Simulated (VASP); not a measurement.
# SnSe2 in VASP: settings compared

SnSe2 is run at these levels: PBE, LDA, r2SCAN; tasks: single point.

Program: VASP 6.6.1. These are calculated values, not measurements. Logs are shortened: lines on timing, memory, paths and dates and some standing lists are left out, and cuts for length are marked.

## 1. The cell of the first run

The cell holds a slab with vacuum, 3 atoms: a = 3.835 Å, b = 3.835 Å, c = 30.065 Å, α = 90.00°, β = 90.00°, γ = 120.00°.

## 2. Single point, PBE

INCAR

```
SYSTEM = SnSe2
PREC     = Accurate       ! precision mode
ENCUT    = 520            ! plane-wave cutoff, eV
EDIFF    = 1E-7           ! SCF threshold, eV
ISMEAR   = -1             ! smearing method
SIGMA    = 0.02           ! smearing width, eV
LREAL    = .False.        ! projectors in reciprocal space
LASPH    = .True.         ! aspherical terms in the spheres
NELM     = 80             ! most SCF steps
ALGO     = Normal         ! electronic algorithm
ISIF     = 2              ! what is computed and relaxed
LWAVE    = .False.        ! write WAVECAR
LCHARG   = .False.        ! write CHGCAR
LDIPOL   = .True.       
IDIPOL   = 3            
DIPOL    = 0.5 0.5 0.299
GGA      = PE             ! functional
NBANDS   = 20             ! bands
```

KPOINTS

```
Automatic mesh
0
Gamma
  12 12 1
  0 0 0
```

POSCAR

```
SnSe2
1.0
    3.8351933202      0.0000000000      0.0000000000
   -1.9175966601      3.3213748437      0.0000000000
    0.0000000000      0.0000000000     30.0650267632
Sn Se
1 2
Direct
    0.0000000000      0.0000000000      0.2993511388
    0.3333333333      0.6666666667      0.3516920135
    0.6666666667      0.3333333333      0.2470102641
```

Potentials or basis: VASP PAW PBE potentials, release 64 (Sn_d, Se).

Launch:

```
> cat potpaw_PBE.64/Sn_d/POTCAR potpaw_PBE.64/Se/POTCAR > POTCAR
> mpirun -np 1 vasp_std > vasp.out
```

OUTCAR:

```text
SYSTEM = SnSe2
   PREC = Accurate
   ENCUT = 520
   EDIFF = 1E-7
   ISMEAR = -1
   LREAL = .False.
   LASPH = .True.
   NELM = 80
   ISIF = 2
   GGA = PE

 ion  position               nearest neighbor table
   1  0.000  0.000  0.299-   2 2.72   3 2.72   2 2.72   3 2.72   3 2.72   2 2.72
   2  0.333  0.667  0.352-   1 2.72   1 2.72   1 2.72
   3  0.667  0.333  0.247-   1 2.72   1 2.72   1 2.72

  LATTYP: Found a hexagonal cell.
 ALAT       =     3.8351933202
 C/A-ratio  =     7.8392467480

  Lattice vectors:

 A1 = (   3.8351933202,   0.0000000000,   0.0000000000)
 A2 = (  -1.9175966601,   3.3213748437,   0.0000000000)
 A3 = (   0.0000000000,   0.0000000000,  30.0650267632)

Analysis of symmetry for initial positions (statically):
=====================================================================
 Subroutine PRICEL returns:
 Original cell was already a primitive cell.

 Routine SETGRP: Setting up the symmetry group for a
 hexagonal supercell.

 Subroutine GETGRP returns: Found 12 space group operations
 (whereof  6 operations were pure point group operations)
 out of a pool of 24 trial point group operations.

The static configuration has the point symmetry C_3v.
 The point group associated with its full space group is D_3d.

Analysis of symmetry for dynamics (positions and initial velocities):
=====================================================================
 Subroutine PRICEL returns:
 Original cell was already a primitive cell.

 Routine SETGRP: Setting up the symmetry group for a
 hexagonal supercell.

 Subroutine GETGRP returns: Found 12 space group operations
 (whereof  6 operations were pure point group operations)
 out of a pool of 24 trial point group operations.

The dynamic configuration has the point symmetry C_3v.
 The point group associated with its full space group is D_3d.

 Subroutine INISYM returns: Found 12 space group operations
 (whereof  6 operations are pure point group operations),
 and found     1 'primitive' translations

----------------------------------------------------------------------------------------

                                     Primitive cell

  volume of cell :     382.9718

  direct lattice vectors                    reciprocal lattice vectors
     3.835193320  0.000000000  0.000000000     0.260743049  0.150540070  0.000000000
    -1.917596660  3.321374844  0.000000000     0.000000000  0.301080139  0.000000000
     0.000000000  0.000000000 30.065026763     0.000000000  0.000000000  0.033261238

  length of vectors
     3.835193320  3.835193320 30.065026763     0.301080139  0.301080139  0.033261238

  position of ions in fractional coordinates (direct lattice)
     0.000000000  0.000000000  0.299351139
     0.333333333  0.666666667  0.351692013
     0.666666667  0.333333333  0.247010264

  ion indices of the primitive-cell ions
   primitive index   ion index
                 1           1
                 2           2
                 3           3

----------------------------------------------------------------------------------------

 KPOINTS: Automatic mesh

Automatic generation of k-mesh.
 Grid dimensions read from file:
 generate k-points for:   12   12    1

 Generating k-lattice:

  Cartesian coordinates                     Fractional coordinates (reciprocal lattice)
     0.021728587  0.012545006  0.000000000     0.083333333 -0.000000000  0.000000000
     0.000000000  0.025090012  0.000000000     0.000000000  0.083333333  0.000000000
     0.000000000  0.000000000  0.033261238     0.000000000  0.000000000  1.000000000

  Length of vectors
     0.025090012  0.025090012  0.033261238

  Shift w.r.t. Gamma in fractional coordinates (k-lattice)
     0.000000000  0.000000000  0.000000000

 Subroutine IBZKPT returns following result:
 ===========================================

 Found     19 irreducible k-points:

 Following reciprocal coordinates:
            Coordinates               Weight
  0.000000  0.000000  0.000000      1.000000
  0.083333  0.000000  0.000000      6.000000
  0.166667 -0.000000  0.000000      6.000000
  0.250000  0.000000  0.000000      6.000000
  0.333333 -0.000000  0.000000      6.000000
  0.416667  0.000000  0.000000      6.000000
[... 11 lines left out ...]
  0.333333  0.250000  0.000000     12.000000
  0.333333  0.333333  0.000000      2.000000
   k-points           NKPTS =     19   k-points in BZ     NKDIM =     19   number of bands    NBANDS=     20
   number of dos      NEDOS =    301   number of ions     NIONS =      3
   total plane-waves  NPLWV = 201600
   dimension x,y,z NGX =    30 NGY =   30 NGZ =  224
   dimension x,y,z NGXF=    60 NGYF=   60 NGZF=  448
   ions per type =               1   2
   NGX,Y,Z   is equivalent  to a cutoff of  13.00, 13.00, 12.39 a.u.
   NGXF,Y,Z  is equivalent  to a cutoff of  26.01, 26.01, 24.77 a.u.
 SYSTEM =  SnSe2
   PREC   = accura    normal or accurate (medium, high low for compatibility)
   ISTART =      0    job   : 0-new  1-cont  2-samecut
   ICHARG =      2    charge: 1-file 2-atom 10-const
   ISPIN  =      1    spin polarized calculation?
   LNONCOLLINEAR =      F non collinear calculations
   LSORBIT =      F    spin-orbit coupling
   LASPH  =      T    aspherical Exc in radial PAW
   ENCUT  =  520.0 eV  38.22 Ry    6.18 a.u.   7.13  7.13 55.90*2*pi/ulx,y,z
   NELM   =     80;   NELMIN=  2; NELMDL= -5     # of ELM steps
   EDIFF  = 0.1E-06   stopping-criterion for ELM
   LREAL  =      F    real-space projection
   EDIFFG = 0.1E-05   stopping-criterion for IOM
   NSW    =      0    number of steps for IOM
   IBRION =     -1    ionic relax: 0-MD 1-quasi-New 2-CG
   NFREE  =      0    steps in history (QN), initial steepest desc. (CG)
   ISIF   =      2    stress and relaxation
   ISYM   =      2    0-nonsym 1-usesym 2-fastsym
   POTIM  = 0.5000    time-step for ionic-motion
   TEBEG  =    0.0;   TEEND  =   0.0 temperature during run
   PSTRESS=    0.0 pullay stress
   NELECT =      26.0000    total number of electrons
   NUPDOWN=      -1.0000    fix difference up-down
   EMIN   =  10.00;   EMAX   =-10.00  energy-range for DOS
   EFERMI =   0.00;   METHOD = LEGACY
   ISMEAR =    -1;   SIGMA  =   0.02  broadening in eV -4-tet -1-fermi 0-gaus
   EFERMI_NEDOS =   21; number of points for ismear=-14 and -15
   IALGO  =     38    algorithm
   IMIX   =      4    mixing-type and parameters
     AMIX     =   0.40;   BMIX     =  1.00
     AMIX_MAG =   1.60;   BMIX_MAG =  1.00
  volume/ion in A,a.u.               =     127.66       861.47
  Fermi-wavevector in a.u.,A,eV,Ry     =   0.667847  1.262048  6.068467  0.446020
  Thomas-Fermi vector in A             =   1.742579
   LORBIT       =      0    0 simple, 1 ext, 2 COOP (PROOUT), +10 PAW based schemes
   GGA     = PE    functional components
   LHFCALC =     F    Hartree Fock is set to
   AEXX    =    0.0000 exact exchange contribution
   IVDW    =     0    specifies the selected vdW correction
   LEPSILON=     F    determine dielectric tensor
   LRPA    =     F    only Hartree local field effects (RPA)
 non-spin polarized calculation
  energy-cutoff  :      520.00
  volume of cell :      382.97
 maximum number of plane-waves:     10395
 NGX is ok and might be reduce to    30
   NGX = 15   NGY = 15   NGZ =111

 dipolmoment           0.000000      0.000000     -0.000003 electrons x Angstroem

 number of electron      26.0000001 magnetization

 dipolmoment           0.000000      0.000000      0.000001 electrons x Angstroem

 Free energy of the ion-electron system (eV)
  ---------------------------------------------------
  ext. energy  EPLUGINS =         0.00000000
  ---------------------------------------------------
  free energy    TOTEN  =       -11.84845439 eV

  energy without entropy =      -11.84845439  energy(sigma->0) =      -11.84845439

 E-fermi :  -3.5943     XC(G=0):  -2.2738

 val. band max:       -4.0148556899   @ k =   0.1667  -0.0000   0.0000
 cond. band min:      -3.1652597138   @ k =   0.5000   0.0000   0.0000
 fundamental gap:      0.8495959760
 Fermi energy:        -3.5943053008

 k-point     1 :       0.0000    0.0000    0.0000
  band No.  band energies     occupation
      1     -25.1342      2.00000
      2     -25.1342      2.00000
      3     -25.0971      2.00000
      4     -25.0866      2.00000
      5     -25.0866      2.00000
      6     -17.5219      2.00000
[... 12 lines left out ...]
     19       1.6591      0.00000
     20       2.1284      0.00000

 k-point     2 :       0.0833    0.0000    0.0000
  band No.  band energies     occupation
      1     -25.1369      2.00000
      2     -25.1317      2.00000
      3     -25.0953      2.00000
      4     -25.0883      2.00000
      5     -25.0864      2.00000
      6     -17.4555      2.00000
[... 12 lines left out ...]
     19       1.8114      0.00000
     20       2.2335      0.00000

 k-point     3 :       0.1667   -0.0000    0.0000
  band No.  band energies     occupation
      1     -25.1450      2.00000
      2     -25.1254      2.00000
      3     -25.0940      2.00000
      4     -25.0886      2.00000
      5     -25.0853      2.00000
      6     -17.2611      2.00000
[... 12 lines left out ...]
     19       2.2154      0.00000
     20       2.5371      0.00000

 k-point     4 :       0.2500    0.0000    0.0000
  band No.  band energies     occupation
      1     -25.1573      2.00000
      2     -25.1187      2.00000
      3     -25.0991      2.00000
      4     -25.0819      2.00000
      5     -25.0809      2.00000
      6     -16.9554      2.00000
[... 314 lines left out ...]
 k-point    18 :       0.3333    0.2500    0.0000
  band No.  band energies     occupation
      1     -25.1613      2.00000
      2     -25.1355      2.00000
      3     -25.0941      2.00000
      4     -25.0803      2.00000
      5     -25.0662      2.00000
      6     -15.8092      2.00000
[... 12 lines left out ...]
     19       4.4484      0.00000
     20       4.5966      0.00000

 k-point    19 :       0.3333    0.3333    0.0000
  band No.  band energies     occupation
      1     -25.1488      2.00000
      2     -25.1488      2.00000
      3     -25.0862      2.00000
      4     -25.0862      2.00000
      5     -25.0674      2.00000
      6     -15.6240      2.00000
[... 12 lines left out ...]
     19       4.6958      0.00000
     20       4.6969      0.00000

------------------------ aborting loop because EDIFF is reached ----------------------------------------

 vacuum level on the upper side and lower side of the slab       (xc-potential included)        -0.006        -0.006

  FORCE on cell =-STRESS in cart. coord.  units (eV):
  Direction    XX          YY          ZZ          XY          YZ          ZX
  --------------------------------------------------------------------------------------
  -------------------------------------------------------------------------------------
  Total        0.9425558      0.9425558      0.9994010      0.0000000     -0.0000000      0.0000000
  in kB        3.9432193      3.9432193      4.1810334      0.0000000     -0.0000000      0.0000000
  external PRESSURE =       4.0224906 kB  Pullay stress =       0.0000000 kB

 VOLUME and BASIS-vectors are now :
 -----------------------------------------------------------------------------
  energy-cutoff  :      520.00
  volume of cell :      382.97
      direct lattice vectors                 reciprocal lattice vectors
     3.835193320  0.000000000  0.000000000     0.260743049  0.150540070  0.000000000
    -1.917596660  3.321374844  0.000000000     0.000000000  0.301080139  0.000000000
     0.000000000  0.000000000 30.065026763     0.000000000  0.000000000  0.033261238

 POSITION                                       TOTAL-FORCE (eV/Angst)
 -----------------------------------------------------------------------------------
      0.00000      0.00000      9.00000         0.000000      0.000000      0.000000
     -0.00000      2.21425     10.57363         0.000000     -0.000000      0.321280
      1.91760      1.10712      7.42637        -0.000000      0.000000     -0.321280
 -----------------------------------------------------------------------------------
    total drift:                                0.000000      0.000000      0.000019

  FREE ENERGIE OF THE ION-ELECTRON SYSTEM (eV)
  ---------------------------------------------------
  free  energy   TOTEN  =       -11.8484543920 eV

  energy  without entropy=      -11.8484543919  energy(sigma->0) =      -11.84845439

 vacuum level on the upper side and lower side of the slab         2.025         2.025
```

Run time: 2.3 min. Hardware: 1 thread of Intel Xeon 6975P-C (Granite Rapids), shared host; peak memory 0.55 GiB.

What came out:

- Free energy: -11.8485 eV
- Largest force: 0.321 eV/Å
- Band gap on the k mesh: 0.85 eV (least direct gap 1.16 eV)

Forces in eV/Å, atoms in the order of the input:
```
Sn   0.000  0.000  0.000
Se   0.000  0.000  0.321
Se   0.000  0.000 -0.321
```

Levels at points of the mesh, in eV from the valence-band top:
```csv
k point,band 9,band 10,band 11,band 12,band 13,band 14,band 15,band 16,band 17,band 18
"(0.00, 0.00, 0.00)",-1.04,-0.48,-0.48,-0.08,-0.08,1.63,3.09,4.63,4.63,5.64
"(0.50, 0.00, 0.00)",-4.36,-2.24,-2.24,-0.66,-0.31,0.85,4.14,5.53,5.71,5.87
```

Caveat: spin-orbit coupling is left out, which moves the levels of the heavy elements.

## 3. Single point, LDA

INCAR

```
PREC     = Accurate       # precision mode
ENCUT    = 520            # plane-wave cutoff, eV
EDIFF    = 1E-7           # SCF threshold, eV
ISMEAR   = 0              # smearing method
SIGMA    = 0.01           # smearing width, eV
LREAL    = F              # projectors in reciprocal space
LASPH    = T              # aspherical terms in the spheres
NELM     = 100            # most SCF steps
ALGO     = Normal         # electronic algorithm
ISIF     = 2              # what is computed and relaxed
LWAVE    = F              # write WAVECAR
LCHARG   = F              # write CHGCAR
LDIPOL   = T            
IDIPOL   = 3            
DIPOL    = 0.5 0.5 0.299
NBANDS   = 20             # bands
```

KPOINTS

```
regular mesh
0
Gamma
  12 12 1
```

POSCAR is that of step 2.

Potentials or basis: VASP PAW LDA potentials, release 64 (Sn_d, Se).

Launch:

```
> cat potpaw_LDA.64/Sn_d/POTCAR potpaw_LDA.64/Se/POTCAR > POTCAR
> mpirun -np 1 vasp_std > vasp.out
```

OUTCAR:

```text
PREC = Accurate
   ENCUT = 520
   EDIFF = 1E-7
   ISMEAR = 0
   LREAL = F
   LASPH = T
   NELM = 100
   ISIF = 2

 ion  position               nearest neighbor table
   1  0.000  0.000  0.299-   2 2.72   3 2.72   2 2.72   3 2.72   3 2.72   2 2.72
   2  0.333  0.667  0.352-   1 2.72   1 2.72   1 2.72
   3  0.667  0.333  0.247-   1 2.72   1 2.72   1 2.72

  LATTYP: Found a hexagonal cell.
 ALAT       =     3.8351933202
 C/A-ratio  =     7.8392467480

  Lattice vectors:

 A1 = (   3.8351933202,   0.0000000000,   0.0000000000)
 A2 = (  -1.9175966601,   3.3213748437,   0.0000000000)
 A3 = (   0.0000000000,   0.0000000000,  30.0650267632)

Analysis of symmetry for initial positions (statically):
=====================================================================
 Subroutine PRICEL returns:
 Original cell was already a primitive cell.

 Routine SETGRP: Setting up the symmetry group for a
 hexagonal supercell.

 Subroutine GETGRP returns: Found 12 space group operations
 (whereof  6 operations were pure point group operations)
 out of a pool of 24 trial point group operations.

The static configuration has the point symmetry C_3v.
[... 167 lines left out ...]
 cond. band min:      -3.4705451960   @ k =   0.5000   0.0000   0.0000
 fundamental gap:      0.7306836367
 Fermi energy:        -4.1493956909

 k-point     1 :       0.0000    0.0000    0.0000
  band No.  band energies     occupation
      1     -25.2394      2.00000
      2     -25.2394      2.00000
      3     -25.1993      2.00000
      4     -25.1888      2.00000
      5     -25.1888      2.00000
      6     -17.7528      2.00000
[... 426 lines left out ...]
     19       4.4217      0.00000
     20       4.4269      0.00000

------------------------ aborting loop because EDIFF is reached ----------------------------------------

 vacuum level on the upper side and lower side of the slab       (xc-potential included)        -0.007        -0.007

  FORCE on cell =-STRESS in cart. coord.  units (eV):
  Direction    XX          YY          ZZ          XY          YZ          ZX
  --------------------------------------------------------------------------------------
  -------------------------------------------------------------------------------------
  Total       -1.2199347     -1.2199347     -0.4558311      0.0000000      0.0000000     -0.0000000
  in kB       -5.1036447     -5.1036447     -1.9069874      0.0000000      0.0000000     -0.0000000
  external PRESSURE =      -4.0380923 kB  Pullay stress =       0.0000000 kB

 VOLUME and BASIS-vectors are now :
 -----------------------------------------------------------------------------
  energy-cutoff  :      520.00
  volume of cell :      382.97
      direct lattice vectors                 reciprocal lattice vectors
     3.835193320  0.000000000  0.000000000     0.260743049  0.150540070  0.000000000
    -1.917596660  3.321374844  0.000000000     0.000000000  0.301080139  0.000000000
     0.000000000  0.000000000 30.065026763     0.000000000  0.000000000  0.033261238

 POSITION                                       TOTAL-FORCE (eV/Angst)
 -----------------------------------------------------------------------------------
      0.00000      0.00000      9.00000        -0.000000      0.000000      0.000000
     -0.00000      2.21425     10.57363        -0.000000     -0.000000     -0.141021
      1.91760      1.10712      7.42637         0.000000      0.000000      0.141021
 -----------------------------------------------------------------------------------
    total drift:                                0.000000      0.000000      0.000031

  FREE ENERGIE OF THE ION-ELECTRON SYSTEM (eV)
  ---------------------------------------------------
  free  energy   TOTEN  =       -13.6103904132 eV

  energy  without entropy=      -13.6103904132  energy(sigma->0) =      -13.61039041

 vacuum level on the upper side and lower side of the slab         2.059         2.059
```

OSZICAR:

```text
N       E                     dE             d eps       ncg     rms          rms(c)
DAV:   1     0.173884178274E+03    0.17388E+03   -0.10255E+04   912   0.958E+02
DAV:   2     0.695778224212E+01   -0.16693E+03   -0.16305E+03  1016   0.207E+02
DAV:   3    -0.133262453974E+02   -0.20284E+02   -0.20210E+02   992   0.835E+01
[... 15 lines left out ...]
DAV:  19    -0.136103886190E+02   -0.13903E-05   -0.32125E-08   812   0.815E-04    0.330E-04
DAV:  20    -0.136103895283E+02   -0.90930E-06   -0.10055E-08   828   0.429E-04    0.237E-04
DAV:  21    -0.136103900024E+02   -0.47414E-06   -0.19584E-09   772   0.219E-04    0.790E-05
DAV:  22    -0.136103903776E+02   -0.37512E-06   -0.29686E-09   748   0.190E-04    0.854E-05
DAV:  23    -0.136103904132E+02   -0.35655E-07    0.18102E-09   736   0.716E-05
   1 F= -.13610390E+02 E0= -.13610390E+02  d E =-.504861E-15
```

stdout:

```text
POSCAR found type information on POSCAR SnSe
 POSCAR found :  2 types and       3 ions
 scaLAPACK will be used
 LDA part: xc-table for (Slater(with rela. corr.)+CA(PZ))
 , standard interpolation
 POSCAR, INCAR and KPOINTS ok, starting setup
 FFT: planning ... GRIDC
 FFT: planning ... GRID_SOFT
 FFT: planning ... GRID
 WAVECAR not read
 entering main loop
```

Run time: 2.1 min. Hardware: 1 thread of Intel Xeon 6975P-C (Granite Rapids), shared host; peak memory 0.43 GiB.

What came out:

* Free energy: -13.6104 eV
* Largest force: 0.141 eV/Å
* Band gap on the k mesh: 0.73 eV (least direct gap 1.05 eV)

Forces on the atoms (eV/Å):
```
Sn   0.000  0.000  0.000
Se   0.000  0.000 -0.141
Se   0.000  0.000  0.141
```

Caveat: spin-orbit coupling is left out, which moves the levels of the heavy elements.

(Part 1 of 2 ends here.)
